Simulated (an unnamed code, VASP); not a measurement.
## VN2 in VASP and in the unnamed code

```xyz
6
Lattice="-2.0637 2.0637 2.6164 2.0637 -2.0637 2.6164 2.0637 2.0637 -2.6164" Properties=species:S:1:pos:R:3 pbc="T T T"
V     0.0000    0.0000    1.3082
V     0.0000    0.0000    3.9245
N     2.5353    0.4716    0.0000
N     1.5921    0.4716    2.6164
N    -0.4716    1.5921    2.6164
N     0.4716    1.5921    0.0000
```

Alike in both runs: task single point; functional PBEsol; k mesh 18 × 18 × 18; occupations gaussian, width 0.15 eV; no spin polarisation.

|  | VASP | unnamed code |
| --- | --- | --- |
| version | VASP 6.6.1 | unnamed code |
| potentials or method | VASP PAW PBE potentials, release 64 (V_sv, N) | scalar-relativistic, plane waves, PAW |
| plane-wave cutoff (eV) | 520 | 420 |
| valence electrons in the cell | 46 | 46 |

|  | VASP | unnamed code | unnamed code less VASP |
| --- | --- | --- | --- |
| gap on the k mesh at the Fermi level (eV) | none | none | - |
| pressure (GPa) | 5.9 | 5.0 | -0.84 |
| traceless stress, the component that is largest in VASP (GPa) | -30.98 | -30.61 | +0.366 |
| rms of the force components (eV/Å) | 0.300 | 0.248 | -0.0520 |

VASP's potentials were made for PBE, not for PBEsol. Atom by atom the forces differ by 0.052 eV/Å (rms over components). A gap of «none» marks a metal or a gap that the smearing closes.

Cost of the runs:

|  | VASP | unnamed code |
| --- | --- | --- |
| wall time | not given | 14 s |
| run on | 1 core | 1 thread |
| processor | Intel Xeon 8259CL | Intel Xeon 6975P-C (Granite Rapids) |
| launch command | `mpirun -np 1 vasp_std > vasp.out` | `dft run input.yaml --threads 1 --pin off --max-ram 2560MiB --backend cpu --events-out ev --progress --plain --runs-dir out` |

Each time is that of a single run on a host shared with other jobs, which can slow it. A time includes anything else that the run computed. The unnamed code was a development build. These times show the scale of the cost.
